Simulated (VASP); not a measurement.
# CdC2 (I4/mmm) in VASP: single point with LDA

Aim: the single point of CdC2 with LDA.

All numbers are computed with VASP 6.6.1; they aren't measurements. Logs are shortened: lines on timing, memory, paths and dates and some standing lists are left out, and cuts for length are marked.

## Step 1: The cell of the first run

The structure is tetragonal, space group I4/mmm (No. 139). Conventional cell: a = 3.565 Å, b = 3.565 Å, c = 5.465 Å, α = 90.00°, β = 90.00°, γ = 90.00°. Cd (site symmetry 4/mmm) has 10 C at 2.11 to 2.60 Å within 2.8 Å. Within 1.7 Å of C (site symmetry 4mm) lie 1 C at 1.24 Å.

## Step 2: Single point, LDA

INCAR

```
ALGO = Normal
EDIFF = 1E-6
ENCUT = 700
GGA = CA
GGA_COMPAT = F
ISIF = 2
ISMEAR = 0
LASPH = T
LCHARG = F
LREAL = F
LWAVE = F
NBANDS = 21
NELM = 120
PREC = Accurate
SIGMA = 0.01
```

KPOINTS

```
k-points
0
Gamma
  8 8 8
```

POSCAR

```
CdC2
1.0
   -1.7827345053      1.7827345053      2.7326164410
    1.7827345053     -1.7827345053      2.7326164410
    1.7827345053      1.7827345053     -2.7326164410
Cd C
1 2
Direct
    0.0000000000      0.0000000000      0.0000000000
    0.6133695434      0.6133695434      0.0000000000
    0.3866304566      0.3866304566      0.0000000000
```

Potentials or basis: VASP PAW LDA potentials, release 64 (Cd_sv_GW, C).

Run with:

```bash
cat potpaw_LDA.64/Cd_sv_GW/POTCAR potpaw_LDA.64/C/POTCAR > POTCAR
mpirun -np 1 vasp_std > vasp.out
```

OUTCAR:

```text
EDIFF = 1E-6
   ENCUT = 700
   GGA = CA
   ISIF = 2
   ISMEAR = 0
   LASPH = T
   LREAL = F
   NELM = 120
   PREC = Accurate

 ion  position               nearest neighbor table
   1  0.000  0.000  0.000-   2 2.11   3 2.11
   2  0.613  0.613  0.000-   3 1.24   1 2.11
   3  0.387  0.387  0.000-   2 1.24   1 2.11

  LATTYP: Found a body centered tetragonal cell.
 ALAT       =     3.5654690106
 C/A-ratio  =     1.5328229935

  Lattice vectors:

 A1 = (  -1.7827345053,   1.7827345053,   2.7326164410)
 A2 = (   1.7827345053,  -1.7827345053,   2.7326164410)
 A3 = (   1.7827345053,   1.7827345053,  -2.7326164410)

Analysis of symmetry for initial positions (statically):
=====================================================================
 Subroutine PRICEL returns:
 Original cell was already a primitive cell.

 Routine SETGRP: Setting up the symmetry group for a
 body centered tetragonal supercell.

 Subroutine GETGRP returns: Found 16 space group operations
 (whereof 16 operations were pure point group operations)
 out of a pool of 16 trial point group operations.

The static configuration has the point symmetry D_4h.

Analysis of symmetry for dynamics (positions and initial velocities):
=====================================================================
 Subroutine PRICEL returns:
 Original cell was already a primitive cell.

 Routine SETGRP: Setting up the symmetry group for a
 body centered tetragonal supercell.

 Subroutine GETGRP returns: Found 16 space group operations
 (whereof 16 operations were pure point group operations)
 out of a pool of 16 trial point group operations.

The dynamic configuration has the point symmetry D_4h.

 Subroutine INISYM returns: Found 16 space group operations
 (whereof 16 operations are pure point group operations),
 and found     1 'primitive' translations

----------------------------------------------------------------------------------------

                                     Primitive cell

  volume of cell :      34.7386

  direct lattice vectors                    reciprocal lattice vectors
    -1.782734505  1.782734505  2.732616441     0.000000000  0.280468011  0.182974819
     1.782734505 -1.782734505  2.732616441     0.280468011  0.000000000  0.182974819
     1.782734505  1.782734505 -2.732616441     0.280468011  0.280468011  0.000000000

  length of vectors
     3.717993713  3.717993713  3.717993713     0.334876230  0.334876230  0.396641664

  position of ions in fractional coordinates (direct lattice)
     0.000000000  0.000000000  0.000000000
     0.613369543  0.613369543  0.000000000
     0.386630457  0.386630457  0.000000000

  ion indices of the primitive-cell ions
   primitive index   ion index
                 1           1
                 2           2
                 3           3

----------------------------------------------------------------------------------------

 KPOINTS: k-points

Automatic generation of k-mesh.
 Grid dimensions read from file:
 generate k-points for:    8    8    8

 Generating k-lattice:

  Cartesian coordinates                     Fractional coordinates (reciprocal lattice)
     0.000000000  0.035058501  0.022871852     0.125000000 -0.000000000  0.000000000
     0.035058501  0.000000000  0.022871852    -0.000000000  0.125000000  0.000000000
     0.035058501  0.035058501  0.000000000     0.000000000  0.000000000  0.125000000

  Length of vectors
     0.041859529  0.041859529  0.049580208

  Shift w.r.t. Gamma in fractional coordinates (k-lattice)
     0.000000000  0.000000000  0.000000000

 Subroutine IBZKPT returns following result:
 ===========================================

 Found     59 irreducible k-points:

 Following reciprocal coordinates:
            Coordinates               Weight
  0.000000  0.000000  0.000000      1.000000
  0.125000 -0.000000  0.000000      8.000000
  0.250000 -0.000000  0.000000      8.000000
  0.375000  0.000000  0.000000      8.000000
  0.500000 -0.000000  0.000000      4.000000
  0.125000  0.125000  0.000000      8.000000
[... 16 lines left out ...]
  0.250000  0.125000  0.125000     16.000000
  0.375000  0.125000  0.125000      8.000000
 [... further k-points ...]
   k-points           NKPTS =     59   k-points in BZ     NKDIM =     59   number of bands    NBANDS=     21
   number of dos      NEDOS =    301   number of ions     NIONS =      3
   total plane-waves  NPLWV =  32768
   dimension x,y,z NGX =    32 NGY =   32 NGZ =   32
   dimension x,y,z NGXF=    64 NGYF=   64 NGZF=   64
   ions per type =               1   2
   NGX,Y,Z   is equivalent  to a cutoff of  14.31, 14.31, 14.31 a.u.
   NGXF,Y,Z  is equivalent  to a cutoff of  28.62, 28.62, 28.62 a.u.
 SYSTEM =  unknown system
   PREC   = accura    normal or accurate (medium, high low for compatibility)
   ISTART =      0    job   : 0-new  1-cont  2-samecut
   ICHARG =      2    charge: 1-file 2-atom 10-const
   ISPIN  =      1    spin polarized calculation?
   LNONCOLLINEAR =      F non collinear calculations
   LSORBIT =      F    spin-orbit coupling
   LASPH  =      T    aspherical Exc in radial PAW
   ENCUT  =  700.0 eV  51.45 Ry    7.17 a.u.   8.02  8.02  8.02*2*pi/ulx,y,z
   NELM   =    120;   NELMIN=  2; NELMDL= -5     # of ELM steps
   EDIFF  = 0.1E-05   stopping-criterion for ELM
   LREAL  =      F    real-space projection
   EDIFFG = 0.1E-04   stopping-criterion for IOM
   NSW    =      0    number of steps for IOM
[... 5 lines left out ...]
   TEBEG  =    0.0;   TEEND  =   0.0 temperature during run
   PSTRESS=    0.0 pullay stress
   NELECT =      28.0000    total number of electrons
   NUPDOWN=      -1.0000    fix difference up-down
   EMIN   =  10.00;   EMAX   =-10.00  energy-range for DOS
   EFERMI =   0.00;   METHOD = LEGACY
   ISMEAR =     0;   SIGMA  =   0.01  broadening in eV -4-tet -1-fermi 0-gaus
   EFERMI_NEDOS =   21; number of points for ismear=-14 and -15
   IALGO  =     38    algorithm
   IMIX   =      4    mixing-type and parameters
     AMIX     =   0.40;   BMIX     =  1.00
     AMIX_MAG =   1.60;   BMIX_MAG =  1.00
  volume/ion in A,a.u.               =      11.58        78.14
  Fermi-wavevector in a.u.,A,eV,Ry     =   1.523550  2.879093 31.581924  2.321206
  Thomas-Fermi vector in A             =   2.631978
   LORBIT       =      0    0 simple, 1 ext, 2 COOP (PROOUT), +10 PAW based schemes
   GGA     = CA    functional components
   LHFCALC =     F    Hartree Fock is set to
   AEXX    =    0.0000 exact exchange contribution
   IVDW    =     0    specifies the selected vdW correction
   LEPSILON=     F    determine dielectric tensor
   LRPA    =     F    only Hartree local field effects (RPA)
 non-spin polarized calculation
 Gauss-broadening in eV      SIGMA  =   0.01
  energy-cutoff  :      700.00
  volume of cell :       34.74
 maximum number of plane-waves:      1486
   NGX = 15   NGY = 15   NGZ = 15

 number of electron      28.0000006 magnetization

 Free energy of the ion-electron system (eV)
  ---------------------------------------------------
  ext. energy  EPLUGINS =         0.00000000
  ---------------------------------------------------
  free energy    TOTEN  =       -17.80304574 eV

  energy without entropy =      -17.80304574  energy(sigma->0) =      -17.80304574

 E-fermi :   6.3816     XC(G=0): -12.0552

 val. band max:        6.0171569781   @ k =  -0.2500   0.3750   0.2500
 cond. band min:       7.9800341646   @ k =   0.5000   0.5000   0.0000
 fundamental gap:      1.9628771866
 Fermi energy:         6.3816150178

 k-point     1 :       0.0000    0.0000    0.0000
  band No.  band energies     occupation
      1     -95.4307      2.00000
      2     -56.8496      2.00000
      3     -56.8496      2.00000
      4     -56.7913      2.00000
      5      -9.6346      2.00000
      6      -3.3395      2.00000
[... 13 lines left out ...]
     20      17.5323      0.00000
     21      17.6913      0.00000

 k-point     2 :       0.1250   -0.0000    0.0000
  band No.  band energies     occupation
      1     -95.4306      2.00000
      2     -56.8501      2.00000
      3     -56.8496      2.00000
      4     -56.7915      2.00000
      5      -9.5067      2.00000
      6      -3.3868      2.00000
[... 13 lines left out ...]
     20      16.9492      0.00000
     21      17.0309      0.00000

 k-point     3 :       0.2500   -0.0000    0.0000
  band No.  band energies     occupation
      1     -95.4306      2.00000
      2     -56.8515      2.00000
      3     -56.8498      2.00000
      4     -56.7921      2.00000
      5      -9.1692      2.00000
      6      -3.5599      2.00000
[... 13 lines left out ...]
     20      17.1773      0.00000
     21      18.7628      0.00000

 k-point     4 :       0.3750    0.0000    0.0000
  band No.  band energies     occupation
      1     -95.4305      2.00000
      2     -56.8529      2.00000
      3     -56.8499      2.00000
      4     -56.7927      2.00000
      5      -8.7763      2.00000
      6      -3.8266      2.00000
[... 13 lines left out ...]
     20      17.9693      0.00000
     21      20.3421      0.00000

 k-point     5 :       0.5000   -0.0000    0.0000
  band No.  band energies     occupation
      1     -95.4305      2.00000
      2     -56.8535      2.00000
      3     -56.8500      2.00000
      4     -56.7930      2.00000
      5      -8.5901      2.00000
      6      -3.9751      2.00000
[... 13 lines left out ...]
     20      18.3223      0.00000
     21      21.0924      0.00000

 k-point     6 :       0.1250    0.1250    0.0000
  band No.  band energies     occupation
      1     -95.4306      2.00000
      2     -56.8504      2.00000
      3     -56.8502      2.00000
      4     -56.7920      2.00000
      5      -9.3219      2.00000
      6      -3.5639      2.00000
[... 13 lines left out ...]
     20      17.8486      0.00000
     21      17.9223      0.00000

 k-point     7 :       0.2500    0.1250    0.0000
  band No.  band energies     occupation
      1     -95.4305      2.00000
      2     -56.8516      2.00000
      3     -56.8504      2.00000
      4     -56.7926      2.00000
      5      -8.9831      2.00000
      6      -3.7653      2.00000
[... 13 lines left out ...]
     20      18.3220      0.00000
     21      19.4924      0.00000
[... 291 lines left out ...]
      1     -95.4304      2.00000
      2     -56.8534      2.00000
      3     -56.8519      2.00000
      4     -56.7925      2.00000
      5      -8.7891      2.00000
      6      -2.9519      2.00000
[... 13 lines left out ...]
     20      18.8488      0.00000
     21      22.1787      0.00000

 k-point    21 :       0.5000    0.5000    0.0000
  band No.  band energies     occupation
      1     -95.4304      2.00000
      2     -56.8540      2.00000
      3     -56.8523      2.00000
      4     -56.7928      2.00000
      5      -8.7099      2.00000
      6      -2.8850      2.00000
[... 13 lines left out ...]
     20      18.8054      0.00000
     21      22.1094      0.00000

 k-point    22 :       0.1250    0.1250    0.1250
  band No.  band energies     occupation
      1     -95.4305      2.00000
      2     -56.8518      2.00000
      3     -56.8511      2.00000
      4     -56.7923      2.00000
      5      -8.9706      2.00000
      6      -3.4841      2.00000
[... 13 lines left out ...]
     20      19.0086      0.00000
     21      19.5669      0.00000

 k-point    23 :       0.2500    0.1250    0.1250
  band No.  band energies     occupation
      1     -95.4305      2.00000
      2     -56.8528      2.00000
      3     -56.8515      2.00000
      4     -56.7927      2.00000
      5      -8.7174      2.00000
      6      -3.6824      2.00000
[... 13 lines left out ...]
     20      19.8470      0.00000
     21      20.8190      0.00000

 k-point    24 :       0.3750    0.1250    0.1250
  band No.  band energies     occupation
      1     -95.4305      2.00000
      2     -56.8533      2.00000
      3     -56.8516      2.00000
      4     -56.7929      2.00000
      5      -8.6065      2.00000
      6      -3.7696      2.00000
[... 13 lines left out ...]
     20      20.1057      0.00000
     21      20.9521      0.00000

 [... further k-points ...]

------------------------ aborting loop because EDIFF is reached ----------------------------------------

  FORCE on cell =-STRESS in cart. coord.  units (eV):
  Direction    XX          YY          ZZ          XY          YZ          ZX
  --------------------------------------------------------------------------------------
  -------------------------------------------------------------------------------------
  Total        4.3432682      4.3432682      4.5212953      0.0000000     -0.0000000      0.0000000
  in kB      200.3158059    200.3158059    208.5265907      0.0000000     -0.0000000      0.0000000
  external PRESSURE =     203.0527342 kB  Pullay stress =       0.0000000 kB

 VOLUME and BASIS-vectors are now :
 -----------------------------------------------------------------------------
  energy-cutoff  :      700.00
  volume of cell :       34.74
      direct lattice vectors                 reciprocal lattice vectors
    -1.782734505  1.782734505  2.732616441     0.000000000  0.280468011  0.182974819
     1.782734505 -1.782734505  2.732616441     0.280468011  0.000000000  0.182974819
     1.782734505  1.782734505 -2.732616441     0.280468011  0.280468011  0.000000000

 POSITION                                       TOTAL-FORCE (eV/Angst)
 -----------------------------------------------------------------------------------
      0.00000      0.00000      0.00000         0.000000      0.000000      0.000000
      0.00000      0.00000      3.35221        -0.000000     -0.000000      0.066946
      0.00000      0.00000      2.11303        -0.000000     -0.000000     -0.066946
 -----------------------------------------------------------------------------------
    total drift:                                0.000000      0.000000      0.000000

  FREE ENERGIE OF THE ION-ELECTRON SYSTEM (eV)
  ---------------------------------------------------
  free  energy   TOTEN  =       -17.8030457371 eV

  energy  without entropy=      -17.8030457371  energy(sigma->0) =      -17.80304574
```

Run time: 47 s. Hardware: 1 thread of Intel Xeon Platinum 8259CL at 2.50GHz (Skylake/Cascade Lake), shared host; peak memory 0.21 GiB.

Results:

* Free energy: -17.8030 eV
* Pressure: 20.3 GPa
* Largest force: 0.067 eV/Å
* Band gap on the k mesh: 1.96 eV (least direct gap 2.96 eV)

Forces in eV/Å, atoms in the order of the input:
```
Cd   0.000  0.000  0.000
C    0.000  0.000  0.067
C    0.000  0.000 -0.067
```

Caveat: the cell stands under pressure.
